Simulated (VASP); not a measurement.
# Cd3HgSe4 (P-43m) in VASP: single point with PBE

Aim: the single point of Cd3HgSe4 with PBE.

All numbers are computed with VASP 6.6.1; they aren't measurements. Logs are shortened: lines on timing, memory, paths and dates and some standing lists are left out, and cuts for length are marked.

## Step 1: The cell of the first run

It takes space group P-43m (No. 215, cubic). Conventional cell: a = 6.212 Å, b = 6.212 Å, c = 6.212 Å, α = 90.00°, β = 90.00°, γ = 90.00°. Cd (site symmetry -42m) has 4 Se at 2.68 Å within 3.5 Å. Within 3.6 Å of Hg (site symmetry -43m) lie 4 Se at 2.71 Å. Within 3.5 Å of Se (site symmetry 3m) lie 3 Cd at 2.68 Å and 1 Hg at 2.71 Å.

## Step 2: Single point, PBE

The input, POSCAR:

```
Cd3HgSe4
1.0
    6.2119693897      0.0000000000      0.0000000000
    0.0000000000      6.2119693897      0.0000000000
    0.0000000000      0.0000000000      6.2119693897
Cd Hg Se
3 1 4
Direct
    0.5000000000      0.0000000000      0.0000000000
    0.0000000000      0.0000000000      0.5000000000
    0.0000000000      0.5000000000      0.0000000000
    0.5000000000      0.5000000000      0.5000000000
    0.7518097135      0.2481902865      0.7518097135
    0.7518097135      0.7518097135      0.2481902865
    0.2481902865      0.2481902865      0.2481902865
    0.2481902865      0.7518097135      0.7518097135
```

The input, INCAR.step1:

```
SYSTEM = Cd3HgSe4
PREC = Accurate ; ENCUT = 400
EDIFF = 1E-6 ; ISMEAR = 0
SIGMA = 0.01 ; LREAL = .False.
LASPH = .True. ; NELM = 120
ALGO = Normal ; ISIF = 2
LWAVE = .False. ; LCHARG = .True.
GGA = PE ; NBANDS = 46
GGA_COMPAT = .False. ; NEDOS = 2001
LORBIT = 11
```

The input, KPOINTS.step1:

```
regular mesh
0
Gamma
  6 6 6
  0 0 0
```

The input, INCAR.step2:

```
SYSTEM = Cd3HgSe4
PREC = Accurate ; ENCUT = 400
EDIFF = 1E-6 ; ISMEAR = -5
SIGMA = 0.01 ; LREAL = .False.
LASPH = .True. ; NELM = 120
ALGO = Normal ; ISIF = 2
LWAVE = .False. ; LCHARG = .False.
GGA = PE ; LORBIT = 11
NBANDS = 46 ; NEDOS = 2001
ICHARG = 11 ; GGA_COMPAT = .False.
```

The input, KPOINTS.step2:

```
regular mesh
0
Gamma
  9 9 9
  0 0 0
```

Potentials or basis: VASP PAW PBE potentials, release 64 (Cd, Hg, Se).

Started as:

```
> cat potpaw_PBE.64/Cd/POTCAR potpaw_PBE.64/Hg/POTCAR potpaw_PBE.64/Se/POTCAR > POTCAR
> cp INCAR.step1 INCAR
> cp KPOINTS.step1 KPOINTS
> mpirun -np 1 vasp_std > vasp.out
> cp INCAR.step2 INCAR
> cp KPOINTS.step2 KPOINTS
> mpirun -np 1 vasp_std > vasp.out
```

OUTCAR:

```text
SYSTEM = Cd3HgSe4
   PREC = Accurate
   ENCUT = 400
   EDIFF = 1E-6
   ISMEAR = -5
   LREAL = .False.
   LASPH = .True.
   NELM = 120
   ISIF = 2
   GGA = PE
   LORBIT = 11
   ICHARG = 11

 ion  position               nearest neighbor table
   1  0.500  0.000  0.000-   5 2.68   6 2.68   7 2.68   8 2.68
   2  0.000  0.000  0.500-   5 2.68   6 2.68   7 2.68   8 2.68
   3  0.000  0.500  0.000-   5 2.68   6 2.68   7 2.68   8 2.68
   4  0.500  0.500  0.500-   5 2.71   6 2.71   7 2.71   8 2.71
   5  0.752  0.248  0.752-   1 2.68   3 2.68   2 2.68   4 2.71
   6  0.752  0.752  0.248-   1 2.68   3 2.68   2 2.68   4 2.71
   7  0.248  0.248  0.248-   1 2.68   3 2.68   2 2.68   4 2.71
   8  0.248  0.752  0.752-   1 2.68   3 2.68   2 2.68   4 2.71

  LATTYP: Found a simple cubic cell.
 ALAT       =     6.2119693897

  Lattice vectors:

 A1 = (   6.2119693897,   0.0000000000,   0.0000000000)
 A2 = (   0.0000000000,   6.2119693897,   0.0000000000)
 A3 = (   0.0000000000,   0.0000000000,   6.2119693897)

Analysis of symmetry for initial positions (statically):
=====================================================================
 Subroutine PRICEL returns:
 Original cell was already a primitive cell.

 Routine SETGRP: Setting up the symmetry group for a
 simple cubic supercell.

 Subroutine GETGRP returns: Found 24 space group operations
 (whereof 24 operations were pure point group operations)
 out of a pool of 48 trial point group operations.

The static configuration has the point symmetry T_d .

Analysis of symmetry for dynamics (positions and initial velocities):
=====================================================================
 Subroutine PRICEL returns:
 Original cell was already a primitive cell.

 Routine SETGRP: Setting up the symmetry group for a
 simple cubic supercell.

 Subroutine GETGRP returns: Found 24 space group operations
 (whereof 24 operations were pure point group operations)
 out of a pool of 48 trial point group operations.

The dynamic configuration has the point symmetry T_d .

 Subroutine INISYM returns: Found 24 space group operations
 (whereof 24 operations are pure point group operations),
 and found     1 'primitive' translations

----------------------------------------------------------------------------------------

                                     Primitive cell

  volume of cell :     239.7110

  direct lattice vectors                    reciprocal lattice vectors
     6.211969390  0.000000000  0.000000000     0.160979544  0.000000000  0.000000000
     0.000000000  6.211969390  0.000000000     0.000000000  0.160979544  0.000000000
     0.000000000  0.000000000  6.211969390     0.000000000  0.000000000  0.160979544

  length of vectors
     6.211969390  6.211969390  6.211969390     0.160979544  0.160979544  0.160979544

  position of ions in fractional coordinates (direct lattice)
     0.500000000  0.000000000  0.000000000
     0.000000000  0.000000000  0.500000000
     0.000000000  0.500000000  0.000000000
     0.500000000  0.500000000  0.500000000
     0.751809714  0.248190286  0.751809714
     0.751809714  0.751809714  0.248190286
     0.248190286  0.248190286  0.248190286
     0.248190286  0.751809714  0.751809714

  ion indices of the primitive-cell ions
   primitive index   ion index
                 1           1
                 2           2
                 3           3
                 4           4
                 5           5
                 6           6
                 7           7
                 8           8

----------------------------------------------------------------------------------------

 KPOINTS: regular mesh

Automatic generation of k-mesh.
 Grid dimensions read from file:
 generate k-points for:    9    9    9

 Generating k-lattice:

  Cartesian coordinates                     Fractional coordinates (reciprocal lattice)
     0.017886616  0.000000000  0.000000000     0.111111111  0.000000000  0.000000000
     0.000000000  0.017886616  0.000000000     0.000000000  0.111111111  0.000000000
     0.000000000  0.000000000  0.017886616     0.000000000  0.000000000  0.111111111

  Length of vectors
     0.017886616  0.017886616  0.017886616

  Shift w.r.t. Gamma in fractional coordinates (k-lattice)
     0.000000000  0.000000000  0.000000000

 TETIRR: Found    353 inequivalent tetrahedra from     4374

 Subroutine IBZKPT returns following result:
 ===========================================

 Found     35 irreducible k-points:

 Following reciprocal coordinates:
            Coordinates               Weight
  0.000000  0.000000  0.000000      1.000000
  0.111111  0.000000  0.000000      6.000000
  0.222222  0.000000  0.000000      6.000000
  0.333333  0.000000  0.000000      6.000000
  0.444444  0.000000  0.000000      6.000000
  0.111111  0.111111  0.000000     12.000000
[... 16 lines left out ...]
  0.333333  0.333333  0.111111     24.000000
  0.444444  0.333333  0.111111     48.000000
 [... further k-points ...]
   k-points           NKPTS =     35   k-points in BZ     NKDIM =     35   number of bands    NBANDS=     46
   number of dos      NEDOS =   2001   number of ions     NIONS =      8
   total plane-waves  NPLWV =  74088
   dimension x,y,z NGX =    42 NGY =   42 NGZ =   42
   dimension x,y,z NGXF=    84 NGYF=   84 NGZF=   84
   ions per type =               3   1   4
   NGX,Y,Z   is equivalent  to a cutoff of  11.24, 11.24, 11.24 a.u.
   NGXF,Y,Z  is equivalent  to a cutoff of  22.48, 22.48, 22.48 a.u.
 SYSTEM =  Cd3HgSe4
   PREC   = accura    normal or accurate (medium, high low for compatibility)
   ISTART =      0    job   : 0-new  1-cont  2-samecut
   ICHARG =     11    charge: 1-file 2-atom 10-const
   ISPIN  =      1    spin polarized calculation?
   LNONCOLLINEAR =      F non collinear calculations
   LSORBIT =      F    spin-orbit coupling
   LASPH  =      T    aspherical Exc in radial PAW
   ENCUT  =  400.0 eV  29.40 Ry    5.42 a.u.  10.13 10.13 10.13*2*pi/ulx,y,z
   NELM   =    120;   NELMIN=  2; NELMDL=  0     # of ELM steps
   EDIFF  = 0.1E-05   stopping-criterion for ELM
   LREAL  =      F    real-space projection
   EDIFFG = 0.1E-04   stopping-criterion for IOM
   NSW    =      0    number of steps for IOM
   IBRION =     -1    ionic relax: 0-MD 1-quasi-New 2-CG
   NFREE  =      0    steps in history (QN), initial steepest desc. (CG)
   ISIF   =      2    stress and relaxation
   ISYM   =      2    0-nonsym 1-usesym 2-fastsym
   POTIM  = 0.5000    time-step for ionic-motion
   TEBEG  =    0.0;   TEEND  =   0.0 temperature during run
   PSTRESS=    0.0 pullay stress
   NELECT =      72.0000    total number of electrons
   NUPDOWN=      -1.0000    fix difference up-down
   EMIN   =  10.00;   EMAX   =-10.00  energy-range for DOS
   EFERMI =   0.00;   METHOD = LEGACY
   ISMEAR =    -5;   SIGMA  =   0.01  broadening in eV -4-tet -1-fermi 0-gaus
   EFERMI_NEDOS =   21; number of points for ismear=-14 and -15
   IALGO  =     38    algorithm
   IMIX   =      4    mixing-type and parameters
     AMIX     =   0.40;   BMIX     =  1.00
     AMIX_MAG =   1.60;   BMIX_MAG =  1.00
  volume/ion in A,a.u.               =      29.96       202.21
  Fermi-wavevector in a.u.,A,eV,Ry     =   1.096368  2.071835 16.354513  1.202023
  Thomas-Fermi vector in A             =   2.232709
   LORBIT       =     11    0 simple, 1 ext, 2 COOP (PROOUT), +10 PAW based schemes
   GGA     = PE    functional components
   LHFCALC =     F    Hartree Fock is set to
   AEXX    =    0.0000 exact exchange contribution
   IVDW    =     0    specifies the selected vdW correction
   LEPSILON=     F    determine dielectric tensor
   LRPA    =     F    only Hartree local field effects (RPA)
 non-spin polarized calculation
 Fermi weights with tetrahedron method with Bloechl corrections
  energy-cutoff  :      400.00
  volume of cell :      239.71
 maximum number of plane-waves:      4385
 NGX is ok and might be reduce to    42

 number of electron      72.0000041 magnetization

 Free energy of the ion-electron system (eV)
  ---------------------------------------------------
  ext. energy  EPLUGINS =         0.00000000
  ---------------------------------------------------
  free energy    TOTEN  =       -20.55711036 eV

  energy without entropy =      -20.55711036  energy(sigma->0) =      -20.55711036

 E-fermi :   0.6411     XC(G=0):  -8.6389

 val. band max:        0.6315713171   @ k =   0.0000   0.0000   0.0000
 cond. band min:       0.7241610381   @ k =   0.0000   0.0000   0.0000
 fundamental gap:      0.0925897210
 Fermi energy:         0.6411081543

 k-point     1 :       0.0000    0.0000    0.0000
  band No.  band energies     occupation
      1     -11.8193      2.00000
      2     -11.3675      2.00000
      3     -11.3675      2.00000
      4     -11.3675      2.00000
      5      -7.1745      2.00000
      6      -7.1745      2.00000
[... 38 lines left out ...]
     45       6.4710      0.00000
     46       6.4710      0.00000

 k-point     2 :       0.1111    0.0000    0.0000
  band No.  band energies     occupation
      1     -11.8060      2.00000
      2     -11.3811      2.00000
      3     -11.3675      2.00000
      4     -11.3675      2.00000
      5      -7.1714      2.00000
      6      -7.1714      2.00000
[... 38 lines left out ...]
     45       6.5669      0.00000
     46       6.5669      0.00000

 k-point     3 :       0.2222    0.0000    0.0000
  band No.  band energies     occupation
      1     -11.7674      2.00000
      2     -11.4204      2.00000
      3     -11.3677      2.00000
      4     -11.3677      2.00000
      5      -7.1618      2.00000
      6      -7.1618      2.00000
[... 1018 lines left out ...]
     45       6.9650      0.00000
     46       7.0166      0.00000

 k-point    24 :       0.4444    0.3333    0.1111
  band No.  band energies     occupation
      1     -11.5641      2.00000
      2     -11.5043      2.00000
      3     -11.4349      2.00000
      4     -11.4170      2.00000
      5      -7.1434      2.00000
      6      -7.1358      2.00000
[... 38 lines left out ...]
     45       6.8219      0.00000
     46       6.8999      0.00000

 [... further k-points ...]
[... 5 lines left out ...]
  --------------------------------------------------------------------------------------
  -------------------------------------------------------------------------------------
  Total       -0.0696667     -0.0696667     -0.0696667     -0.0000000      0.0000000      0.0000000
  in kB       -0.4656375     -0.4656375     -0.4656375     -0.0000000      0.0000000      0.0000000
  external PRESSURE =      -0.4656375 kB  Pullay stress =       0.0000000 kB

 VOLUME and BASIS-vectors are now :
 -----------------------------------------------------------------------------
  energy-cutoff  :      400.00
  volume of cell :      239.71
      direct lattice vectors                 reciprocal lattice vectors
     6.211969390  0.000000000  0.000000000     0.160979544  0.000000000  0.000000000
     0.000000000  6.211969390  0.000000000     0.000000000  0.160979544  0.000000000
     0.000000000  0.000000000  6.211969390     0.000000000  0.000000000  0.160979544

 POSITION                                       TOTAL-FORCE (eV/Angst)
 -----------------------------------------------------------------------------------
      3.10598      0.00000      0.00000         0.000000     -0.000000      0.000000
      0.00000      0.00000      3.10598         0.000000      0.000000      0.000000
      0.00000      3.10598      0.00000         0.000000      0.000000      0.000000
      3.10598      3.10598      3.10598         0.000000      0.000000      0.000000
      4.67022      1.54175      4.67022        -0.001087      0.001087     -0.001087
      4.67022      4.67022      1.54175        -0.001087     -0.001087      0.001087
      1.54175      1.54175      1.54175         0.001087      0.001087      0.001087
      1.54175      4.67022      4.67022         0.001087     -0.001087     -0.001087
 -----------------------------------------------------------------------------------
    total drift:                               -0.000000     -0.000000     -0.000000

  FREE ENERGIE OF THE ION-ELECTRON SYSTEM (eV)
  ---------------------------------------------------
  free  energy   TOTEN  =       -20.5571103638 eV

  energy  without entropy=      -20.5571103638  energy(sigma->0) =      -20.55711036

 total charge

# of ion       s       p       d       tot
------------------------------------------
    1        0.440   0.285   9.549  10.273
    2        0.440   0.285   9.549  10.273
    3        0.440   0.285   9.549  10.273
    4        0.691   0.353   9.396  10.439
    5        1.451   2.344   0.021   3.816
    6        1.451   2.344   0.021   3.816
    7        1.451   2.344   0.021   3.816
    8        1.451   2.344   0.021   3.816
--------------------------------------------------
tot          7.814  10.585  38.126  56.525
```

It took 5 min on 1 thread of Oxide Virtual Turin-like, shared host; peak memory 0.35 GiB.

Results:

```
Valence electrons inside the program's atomic spheres : Cd 10.27; Hg 10.44; Se 3.82
```

Levels at points of the mesh, in eV from the valence-band top:
| k point | band 32 | band 33 | band 34 | band 35 | band 36 | band 37 | band 38 | band 39 | band 40 | band 41 |
| --- | --- | --- | --- | --- | --- | --- | --- | --- | --- | --- |
| (0.00, 0.00, 0.00) | -1.72 | -1.72 | 0.00 | 0.00 | 0.00 | 0.09 | 2.92 | 3.23 | 3.23 | 3.23 |

Caveat: spin-orbit coupling is left out, which moves the levels of the heavy elements.
